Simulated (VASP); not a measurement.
# NiH3 (P6_3/mmc) in VASP: single point with PBE

Aim: the single point of NiH3 with PBE.

All numbers are computed with VASP 6.6.1; they aren't measurements. Logs are shortened: lines on timing, memory, paths and dates and some standing lists are left out, and cuts for length are marked.

### Step 1. The cell of the first run

It takes space group P6_3/mmc (No. 194, hexagonal). Conventional cell: a = 2.929 Å, b = 2.929 Å, c = 5.564 Å, α = 90.00°, β = 90.00°, γ = 120.00°. Within 2.2 Å of Ni (site symmetry -6m2) lie 11 H at 1.69 to 1.99 Å. H (site symmetry -6m2) has 3 Ni at 1.69 Å and 6 H at 1.99 Å within 2.2 Å. H (site symmetry 3m) has 4 Ni at 1.74 to 1.99 Å and 7 H at 1.83 to 2.09 Å within 2.3 Å.

The cell was generated, and may not be a known phase.

### Step 2. Single point, PBE, collinear spin, ferromagnetic start

INCAR

```
SYSTEM = NiH3
PREC = Accurate ; ENCUT = 600
EDIFF = 1E-6 ; ISMEAR = 0
SIGMA = 0.15 ; LREAL = .FALSE.
LASPH = .TRUE. ; NELM = 200
ALGO = Normal ; ISIF = 2
LWAVE = .FALSE. ; LCHARG = .TRUE.
ISPIN = 2 ; MAGMOM = 2 2 0 0 0 0 0 0
LORBIT = 11 ; LMAXMIX = 4
GGA = PE ; LELF = .TRUE.
LVHAR = .TRUE. ; NBANDS = 27
GGA_COMPAT = .FALSE.
```

KPOINTS

```
Automatic mesh
0
G
  4 4 2
  0 0 0
```

POSCAR

```
NiH3
1.0
    2.9291495529     -0.0000000023      0.0000000000
   -1.4645747744      2.5367179254      0.0000000000
    0.0000000000      0.0000000000      5.5643925310
Ni H
2 6
Direct
    0.3333333333      0.6666666667      0.2500000000
    0.6666666667      0.3333333333      0.7500000000
    0.0000000000      0.0000000000      0.2500000000
    0.0000000000      0.0000000000      0.7500000000
    0.3333333333      0.6666666667      0.5618359492
    0.6666666667      0.3333333333      0.0618359492
    0.3333333333      0.6666666667      0.9381640508
    0.6666666667      0.3333333333      0.4381640508
```

Potentials or basis: VASP PAW PBE potentials, release 64 (Ni, H).

The run is started by

```sh
cat potpaw_PBE.64/Ni/POTCAR potpaw_PBE.64/H/POTCAR > POTCAR
mpirun -np 1 vasp_std > vasp.out
```

OUTCAR:

```text
SYSTEM = NiH3
   PREC = Accurate
   ENCUT = 600
   EDIFF = 1E-6
   ISMEAR = 0
   LREAL = .FALSE.
   LASPH = .TRUE.
   NELM = 200
   ISIF = 2
   ISPIN = 2
   LORBIT = 11
   GGA = PE

 ion  position               nearest neighbor table
   1  0.333  0.667  0.250-   3 1.69   3 1.69   3 1.69   7 1.74   5 1.74
   2  0.667  0.333  0.750-   4 1.69   4 1.69   4 1.69   8 1.74   6 1.74
   3  0.000  0.000  0.250-   1 1.69   1 1.69   1 1.69
   4  0.000  0.000  0.750-   2 1.69   2 1.69   2 1.69
   5  0.333  0.667  0.562-   1 1.74
   6  0.667  0.333  0.062-   2 1.74
   7  0.333  0.667  0.938-   1 1.74
   8  0.667  0.333  0.438-   2 1.74

  LATTYP: Found a hexagonal cell.
 ALAT       =     2.9291495529
 C/A-ratio  =     1.8996614650

  Lattice vectors:

 A1 = (   2.9291495529,  -0.0000000023,   0.0000000000)
 A2 = (  -1.4645747744,   2.5367179254,   0.0000000000)
 A3 = (   0.0000000000,   0.0000000000,   5.5643925310)

Analysis of symmetry for initial positions (statically):
=====================================================================
 Subroutine PRICEL returns:
 Original cell was already a primitive cell.

 Routine SETGRP: Setting up the symmetry group for a
 hexagonal supercell.

 Subroutine GETGRP returns: Found 24 space group operations
 (whereof 12 operations were pure point group operations)
 out of a pool of 24 trial point group operations.

The static configuration has the point symmetry D_3d.
 The point group associated with its full space group is D_6h.

Analysis of symmetry for dynamics (positions and initial velocities):
=====================================================================
 Subroutine PRICEL returns:
 Original cell was already a primitive cell.

 Routine SETGRP: Setting up the symmetry group for a
 hexagonal supercell.

 Subroutine GETGRP returns: Found 24 space group operations
 (whereof 12 operations were pure point group operations)
 out of a pool of 24 trial point group operations.

The dynamic configuration has the point symmetry D_3d.
 The point group associated with its full space group is D_6h.

Analysis of structural, dynamic, and magnetic symmetry:
=====================================================================
 Subroutine PRICEL returns:
 Original cell was already a primitive cell.

 Routine SETGRP: Setting up the symmetry group for a
 hexagonal supercell.

 Subroutine GETGRP returns: Found 24 space group operations
 (whereof 12 operations were pure point group operations)
 out of a pool of 24 trial point group operations.

The overall configuration has the point symmetry D_3d.
 The point group associated with its full space group is D_6h.

 Subroutine INISYM returns: Found 24 space group operations
 (whereof 12 operations are pure point group operations),
 and found     1 'primitive' translations

----------------------------------------------------------------------------------------

                                     Primitive cell

  volume of cell :      41.3458

  direct lattice vectors                    reciprocal lattice vectors
     2.929149553 -0.000000002  0.000000000     0.341396020  0.197105084  0.000000000
    -1.464574774  2.536717925  0.000000000     0.000000000  0.394210168  0.000000000
     0.000000000  0.000000000  5.564392531     0.000000000  0.000000000  0.179714137

  length of vectors
     2.929149553  2.929149553  5.564392531     0.394210168  0.394210168  0.179714137

  position of ions in fractional coordinates (direct lattice)
     0.333333333  0.666666667  0.250000000
     0.666666667  0.333333333  0.750000000
     0.000000000  0.000000000  0.250000000
     0.000000000  0.000000000  0.750000000
     0.333333333  0.666666667  0.561835949
     0.666666667  0.333333333  0.061835949
     0.333333333  0.666666667  0.938164051
     0.666666667  0.333333333  0.438164051

  ion indices of the primitive-cell ions
   primitive index   ion index
                 1           1
                 2           2
                 3           3
                 4           4
                 5           5
                 6           6
                 7           7
                 8           8

----------------------------------------------------------------------------------------

 KPOINTS: Automatic mesh

Automatic generation of k-mesh.
 Grid dimensions read from file:
 generate k-points for:    4    4    2

 Generating k-lattice:

  Cartesian coordinates                     Fractional coordinates (reciprocal lattice)
     0.085349005  0.049276271  0.000000000     0.250000000  0.000000000  0.000000000
     0.000000000  0.098552542  0.000000000     0.000000000  0.250000000  0.000000000
     0.000000000  0.000000000  0.089857068     0.000000000  0.000000000  0.500000000

  Length of vectors
     0.098552542  0.098552542  0.089857068

  Shift w.r.t. Gamma in fractional coordinates (k-lattice)
     0.000000000  0.000000000  0.000000000

 Subroutine IBZKPT returns following result:
 ===========================================

 Found      8 irreducible k-points:

 Following reciprocal coordinates:
            Coordinates               Weight
  0.000000  0.000000  0.000000      1.000000
  0.250000  0.000000  0.000000      6.000000
  0.500000  0.000000  0.000000      3.000000
  0.250000  0.250000  0.000000      6.000000
  0.000000  0.000000  0.500000      1.000000
  0.250000  0.000000  0.500000      6.000000
  0.500000  0.000000  0.500000      3.000000
  0.250000  0.250000  0.500000      6.000000
   k-points           NKPTS =      8   k-points in BZ     NKDIM =      8   number of bands    NBANDS=     27
   number of dos      NEDOS =    301   number of ions     NIONS =      8
   total plane-waves  NPLWV =  27648
   dimension x,y,z NGX =    24 NGY =   24 NGZ =   48
   dimension x,y,z NGXF=    48 NGYF=   48 NGZF=   96
   ions per type =               2   6
   NGX,Y,Z   is equivalent  to a cutoff of  13.62, 13.62, 14.34 a.u.
   NGXF,Y,Z  is equivalent  to a cutoff of  27.24, 27.24, 28.68 a.u.
 SYSTEM =  NiH3
   PREC   = accura    normal or accurate (medium, high low for compatibility)
   ISTART =      0    job   : 0-new  1-cont  2-samecut
   ICHARG =      2    charge: 1-file 2-atom 10-const
   ISPIN  =      2    spin polarized calculation?
   LNONCOLLINEAR =      F non collinear calculations
   LSORBIT =      F    spin-orbit coupling
   LASPH  =      T    aspherical Exc in radial PAW
   ENCUT  =  600.0 eV  44.10 Ry    6.64 a.u.   5.85  5.85 11.11*2*pi/ulx,y,z
   NELM   =    200;   NELMIN=  2; NELMDL= -5     # of ELM steps
   EDIFF  = 0.1E-05   stopping-criterion for ELM
   LREAL  =      F    real-space projection
   EDIFFG = 0.1E-04   stopping-criterion for IOM
   NSW    =      0    number of steps for IOM
   IBRION =     -1    ionic relax: 0-MD 1-quasi-New 2-CG
   NFREE  =      0    steps in history (QN), initial steepest desc. (CG)
   ISIF   =      2    stress and relaxation
   ISYM   =      2    0-nonsym 1-usesym 2-fastsym
   POTIM  = 0.5000    time-step for ionic-motion
   TEBEG  =    0.0;   TEEND  =   0.0 temperature during run
   PSTRESS=    0.0 pullay stress
   NELECT =      26.0000    total number of electrons
   NUPDOWN=      -1.0000    fix difference up-down
   EMIN   =  10.00;   EMAX   =-10.00  energy-range for DOS
   EFERMI =   0.00;   METHOD = LEGACY
   ISMEAR =     0;   SIGMA  =   0.15  broadening in eV -4-tet -1-fermi 0-gaus
   EFERMI_NEDOS =   21; number of points for ismear=-14 and -15
   IALGO  =     38    algorithm
   IMIX   =      4    mixing-type and parameters
     AMIX     =   0.40;   BMIX     =  1.00
     AMIX_MAG =   1.60;   BMIX_MAG =  1.00
  volume/ion in A,a.u.               =       5.17        34.88
  Fermi-wavevector in a.u.,A,eV,Ry     =   1.402562  2.650458 26.765117  1.967181
  Thomas-Fermi vector in A             =   2.525311
   LORBIT       =     11    0 simple, 1 ext, 2 COOP (PROOUT), +10 PAW based schemes
   GGA     = PE    functional components
   LHFCALC =     F    Hartree Fock is set to
   AEXX    =    0.0000 exact exchange contribution
   IVDW    =     0    specifies the selected vdW correction
   LEPSILON=     F    determine dielectric tensor
   LRPA    =     F    only Hartree local field effects (RPA)
 spin polarized calculation
 Gauss-broadening in eV      SIGMA  =   0.15
  energy-cutoff  :      600.00
  volume of cell :       41.35
 maximum number of plane-waves:      1404
 NGX is ok and might be reduce to    24

 number of electron      25.9999996 magnetization       0.0000267

 number of electron      25.9999996 magnetization      -0.0003063

 Free energy of the ion-electron system (eV)
  ---------------------------------------------------
  ext. energy  EPLUGINS =         0.00000000
  ---------------------------------------------------
  free energy    TOTEN  =       -28.08355873 eV

  energy without entropy =      -28.06409046  energy(sigma->0) =      -28.07382459

 E-fermi :   6.8484     XC(G=0): -11.8565

 val. band max:        6.6734727599   @ k =   0.2500   0.2500   0.0000
 cond. band min:       6.9842552964   @ k =   0.2500   0.2500   0.5000
 fundamental gap:      0.3107825365
 Fermi energy:         6.8483615857

 spin component 1

 k-point     1 :       0.0000    0.0000    0.0000
  band No.  band energies     occupation
      1      -6.7048      1.00000
      2      -2.8129      1.00000
      3      -2.2174      1.00000
      4       1.7347      1.00000
      5       3.5780      1.00000
      6       3.5780      1.00000
[... 17 lines left out ...]
     24      21.7771      0.00000
     25      24.9547      0.00000
[... 172 lines left out ...]
      2      -1.8213      1.00000
      3       0.6207      1.00000
      4       0.6207      1.00000
      5       1.1860      1.00000
      6       1.1860      1.00000
[... 17 lines left out ...]
     24      22.1772      0.00000
     25      25.8726      0.00000
 Fermi energy:         6.8483615857

 spin component 2

 k-point     1 :       0.0000    0.0000    0.0000
  band No.  band energies     occupation
      1      -6.7048      1.00000
      2      -2.8129      1.00000
      3      -2.2175      1.00000
      4       1.7345      1.00000
      5       3.5779      1.00000
      6       3.5779      1.00000
[... 17 lines left out ...]
     24      21.7772      0.00000
     25      24.9546      0.00000
[... 172 lines left out ...]
      2      -1.8214      1.00000
      3       0.6206      1.00000
      4       0.6206      1.00000
      5       1.1859      1.00000
      6       1.1859      1.00000
[... 17 lines left out ...]
     24      22.1772      0.00000
     25      25.8725      0.00000
 [bands above 25 left out]

------------------------ aborting loop because EDIFF is reached ----------------------------------------

  FORCE on cell =-STRESS in cart. coord.  units (eV):
  Direction    XX          YY          ZZ          XY          YZ          ZX
  --------------------------------------------------------------------------------------
  -------------------------------------------------------------------------------------
  Total        0.0370281      0.0370281     -0.1835931      0.0000000      0.0000000      0.0000000
  in kB        1.4348650      1.4348650     -7.1143519      0.0000000      0.0000000      0.0000000
  external PRESSURE =      -1.4148740 kB  Pullay stress =       0.0000000 kB

 VOLUME and BASIS-vectors are now :
 -----------------------------------------------------------------------------
  energy-cutoff  :      600.00
  volume of cell :       41.35
      direct lattice vectors                 reciprocal lattice vectors
     2.929149553 -0.000000002  0.000000000     0.341396020  0.197105084  0.000000000
    -1.464574774  2.536717925  0.000000000     0.000000000  0.394210168  0.000000000
     0.000000000  0.000000000  5.564392531     0.000000000  0.000000000  0.179714137

 POSITION                                       TOTAL-FORCE (eV/Angst)
 -----------------------------------------------------------------------------------
      0.00000      1.69115      1.39110         0.000000     -0.000000     -0.000000
      1.46457      0.84557      4.17329        -0.000000     -0.000000     -0.000000
      0.00000      0.00000      1.39110        -0.000000      0.000000     -0.000000
      0.00000      0.00000      4.17329         0.000000      0.000000     -0.000000
      0.00000      1.69115      3.12628         0.000000     -0.000000     -0.011804
      1.46457      0.84557      0.34408        -0.000000      0.000000     -0.011804
      0.00000      1.69115      5.22031         0.000000     -0.000000      0.011804
      1.46457      0.84557      2.43812        -0.000000      0.000000      0.011804
 -----------------------------------------------------------------------------------
    total drift:                               -0.000000      0.000000     -0.000000

  FREE ENERGIE OF THE ION-ELECTRON SYSTEM (eV)
  ---------------------------------------------------
  free  energy   TOTEN  =       -28.0835587307 eV

  energy  without entropy=      -28.0640904552  energy(sigma->0) =      -28.07382459

 total charge

# of ion       s       p       d       tot
------------------------------------------
    1        0.427   0.508   8.471   9.406
    2        0.427   0.508   8.471   9.406
    3        0.527   0.027   0.000   0.554
    4        0.527   0.027   0.000   0.554
    5        0.453   0.022   0.000   0.475
    6        0.453   0.022   0.000   0.475
    7        0.453   0.022   0.000   0.475
    8        0.453   0.022   0.000   0.475
--------------------------------------------------
tot          3.720   1.159  16.942  21.821

 magnetization (x)

# of ion       s       p       d       tot
------------------------------------------
    1       -0.000  -0.000  -0.000  -0.000
    2       -0.000  -0.000  -0.000  -0.000
    3       -0.000  -0.000   0.000  -0.000
    4       -0.000  -0.000   0.000  -0.000
    5       -0.000  -0.000   0.000  -0.000
    6       -0.000  -0.000   0.000  -0.000
    7       -0.000  -0.000   0.000  -0.000
    8       -0.000  -0.000   0.000  -0.000
--------------------------------------------------
tot         -0.000  -0.000  -0.000  -0.000
```

Wall time 48 s (1 thread of Intel Xeon 8259CL, shared host); peak memory 0.19 GiB.

What came out:

- Free energy: -28.0836 eV
- Pressure: -0.1 GPa
- Largest force: 0.012 eV/Å
- Band gap on the k mesh: zero (filled and empty bands overlap)
- Net moment: 0.00 μB per cell
- Valence electrons inside the program's atomic spheres: Ni 9.41; H 0.55, 0.47 (each value once)

Forces in eV/Å, atoms in the order of the input:
```
Ni   0.000  0.000  0.000
Ni   0.000  0.000  0.000
H    0.000  0.000  0.000
H    0.000  0.000  0.000
H    0.000  0.000 -0.012
H    0.000  0.000 -0.012
H    0.000  0.000  0.012
H    0.000  0.000  0.012
```

Stress tensor (GPa, compression positive):
```
 0.14  0.00  0.00
 0.00  0.14  0.00
 0.00  0.00 -0.71
```

Caveat: the k points lie up to 0.62 Å⁻¹ apart, too coarse for converged energies and pressures of a metal; the moments typed at the start vanished in this run.

The gap in the log of VASP goes by the Fermi energy; the results here count the filled bands.